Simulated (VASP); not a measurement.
## CoPtO2: single point with PBE

The system is CoPtO2.

```xyz
4
Lattice="1.4387 0.8306 5.9907 -1.4387 0.8306 5.9907 0.0000 -1.6613 5.9907" Properties=species:S:1:pos:R:3 pbc="T T T"
Co    0.0000    0.0000    8.9861
Pt    0.0000    0.0000    0.0000
O     0.0000    0.0000   15.9500
O     0.0000    0.0000    2.0221
```

```json
{
 "Program": "VASP 6.6.1",
 "Task": "single point",
 "Functional": "PBE",
 "Potentials or basis": "VASP PAW PBE potentials, release 64 (Co, Pt, O)",
 "Cutoff": "520 eV",
 "k mesh": "14 × 14 × 14",
 "Occupations": "gaussian, width 0.05 eV",
 "Spin": "no spin polarisation",
 "Dipole correction": "no",
 "Further INCAR settings": "ALGO = Normal; EDIFF = 1e-06; NBANDS = 24"
}
```

| Quantity | Value |
| --- | --- |
| Pressure | -4.2 GPa |
| Largest force | 0.019 eV/Å |
| Band gap on the k mesh | zero (an odd number of electrons rules out a gap without spin polarisation) |

Forces in eV/Å, atoms in the order of the input:
```
Co   0.000  0.000  0.000
Pt   0.000  0.000  0.000
O    0.000  0.000  0.019
O    0.000  0.000 -0.019
```

Stress tensor (GPa, compression positive):
```
-4.33  0.00  0.00
 0.00 -4.33  0.00
 0.00  0.00 -4.00
```

Levels at points of the mesh, in eV from the Fermi level:
| k point | band 12 | band 13 | band 14 | band 15 | band 16 | band 17 | band 18 | band 19 | band 20 | band 21 |
| --- | --- | --- | --- | --- | --- | --- | --- | --- | --- | --- |
| (0.00, 0.00, 0.00) | -1.93 | -1.93 | -1.64 | -1.64 | -1.48 | 1.69 | 1.69 | 2.48 | 5.42 | 8.59 |
| (0.50, 0.00, 0.00) | -1.50 | -1.28 | -1.06 | -0.18 | 0.84 | 1.07 | 1.18 | 2.40 | 6.61 | 9.74 |
| (0.50, 0.50, 0.00) | -1.79 | -1.27 | -1.10 | -0.18 | -0.01 | 1.57 | 1.93 | 2.42 | 7.23 | 8.88 |
| (0.50, 0.50, 0.50) | -1.82 | -1.82 | -0.90 | -0.84 | -0.84 | 1.29 | 1.29 | 3.73 | 4.34 | 8.53 |

Wall time 8.5 min on 1 thread of Intel(R) Xeon(R) 6975P-C (Granite Rapids), on a shared host, peak memory 0.57 GiB.

Caveat: the cell stands under tension; spin-orbit coupling is left out, which moves the levels of the heavy elements; an odd number of electrons without spin polarisation forces a metal; a magnetic or distorted state may lie lower; the run has no spin polarisation; semilocal functionals often make such compounds metallic where correlation or magnetic order opens a gap, which also shifts bond lengths. With open d or f shells a metallic result of PBE can be an artefact of self-interaction; +U or a hybrid may open a gap.
